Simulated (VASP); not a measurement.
Input of a VASP 6.6.1 run:

INCAR

```
PREC = Accurate
ENCUT = 520
EDIFF = 1E-6
ISMEAR = 0
SIGMA = 0.02
LREAL = Auto
LASPH = True
NELM = 100
ALGO = Normal
ISIF = 2
LWAVE = False
LCHARG = True
GGA = PS
LELF = True
LVHAR = True
NBANDS = 182
NELECT = 312.0
LUSENCCL = False
```

The input KPOINTS:

```
Automatic mesh
0
Gamma
  2 2 2
  0.5 0.5 0.5
```

File POSCAR:

```
Sr8Ti8O23
1.0
    0.0000000000     -7.7822504618      0.0000000000
    0.0000000000      0.0000000000     -7.7822504618
    7.7822504618      0.0000000000      0.0000000000
Sr Ti O
8 8 23
Direct
    0.0000000000     -0.0085980162      0.5085980162
    0.0000000000      0.5085980162      0.5085980162
    0.5000000000     -0.0087770485      0.5087770485
    0.5000000000      0.5087770485      0.5087770485
    0.0000000000     -0.0085980162     -0.0085980162
    0.0000000000      0.5085980162     -0.0085980162
    0.5000000000     -0.0087770485     -0.0087770485
    0.5000000000      0.5087770485     -0.0087770485
    0.2664049851      0.2500000000      0.2500000000
    0.2461167155      0.7500000000      0.2500000000
    0.7335950149      0.2500000000      0.2500000000
    0.7538832845      0.7500000000      0.2500000000
    0.2461167155      0.2500000000      0.7500000000
    0.2504188371      0.7500000000      0.7500000000
    0.7538832845      0.2500000000      0.7500000000
    0.7495811629      0.7500000000      0.7500000000
    0.2312378460      0.2500000000      0.4932132012
    0.0000000000      0.7500000000      0.2500000000
    0.5000000000      0.2500000000      0.2500000000
    0.5000000000      0.7500000000      0.2500000000
    0.0000000000      0.2500000000      0.7500000000
    0.0000000000      0.7500000000      0.7500000000
    0.5000000000      0.2500000000      0.7500000000
    0.5000000000      0.7500000000      0.7500000000
    0.2312378460      0.4932132012      0.2500000000
    0.2312378460      1.0067867988      0.2500000000
    0.7687621540      0.4932132012      0.2500000000
    0.7687621540      1.0067867988      0.2500000000
    0.2518231705      0.4995364721      0.7500000000
    0.2518231705      1.0004635279      0.7500000000
    0.7481768295      0.4995364721      0.7500000000
    0.7481768295      1.0004635279      0.7500000000
    0.2312378460      0.2500000000      0.0067867988
    0.2518231705      0.7500000000      0.0004635279
    0.7687621540      0.2500000000      0.0067867988
    0.7481768295      0.7500000000      0.0004635279
    0.2518231705      0.7500000000      0.4995364721
    0.7687621540      0.2500000000      0.4932132012
    0.7481768295      0.7500000000      0.4995364721
```

Potentials or basis: VASP PAW PBE potentials, release 64 (Sr_sv, Ti_sv, O).

The run is started by

```sh
$ cat potpaw_PBE.64/Sr_sv/POTCAR potpaw_PBE.64/Ti_sv/POTCAR potpaw_PBE.64/O/POTCAR > POTCAR
$ mpirun -np 1 vasp_std > vasp.out
```

Problem. Predict the largest force.

Solution. 0.055 eV/Å.

Forces on the atoms (eV/Å):
```
Sr  -0.011  0.000 -0.011
Sr  -0.011  0.000  0.011
Sr  -0.022  0.000 -0.022
Sr  -0.022  0.000  0.022
Sr   0.011  0.000 -0.011
Sr   0.011  0.000  0.011
Sr   0.022  0.000 -0.022
Sr   0.022  0.000  0.022
Ti   0.000  0.055  0.000
Ti   0.000 -0.034  0.000
Ti   0.000 -0.055  0.000
Ti   0.000  0.034  0.000
Ti   0.000 -0.034  0.000
Ti   0.000  0.008  0.000
Ti   0.000  0.034  0.000
Ti   0.000 -0.008  0.000
O    0.028 -0.001  0.000
O    0.000  0.000  0.000
O    0.000  0.000  0.000
O    0.000  0.000  0.000
O    0.000  0.000  0.000
O    0.000  0.000  0.000
O    0.000  0.000  0.000
O    0.000  0.000  0.000
O    0.000 -0.001 -0.028
O    0.000 -0.001  0.028
O    0.000  0.001 -0.028
O    0.000  0.001  0.028
O    0.000 -0.002 -0.009
O    0.000 -0.002  0.009
O    0.000  0.002 -0.009
O    0.000  0.002  0.009
O   -0.028 -0.001  0.000
O   -0.009 -0.002  0.000
O   -0.028  0.001  0.000
O   -0.009  0.002  0.000
O    0.009 -0.002  0.000
O    0.028  0.001  0.000
O    0.009  0.002  0.000
```

Caveat: the cell carries a net charge on a neutralising background, which shifts energy and pressure; the cell differs from its parent crystal (atoms taken out, then relaxed in part); the PAW data sets were made with another functional, which shifts forces and pressure a little.

Timing: a run of the PBEsol single point behind this (39 atoms in its input) took 48 s on one NVIDIA H100 GPU, with one MPI rank of AMD EPYC 7R13 (Zen 3). The host and GPU were shared with other jobs.
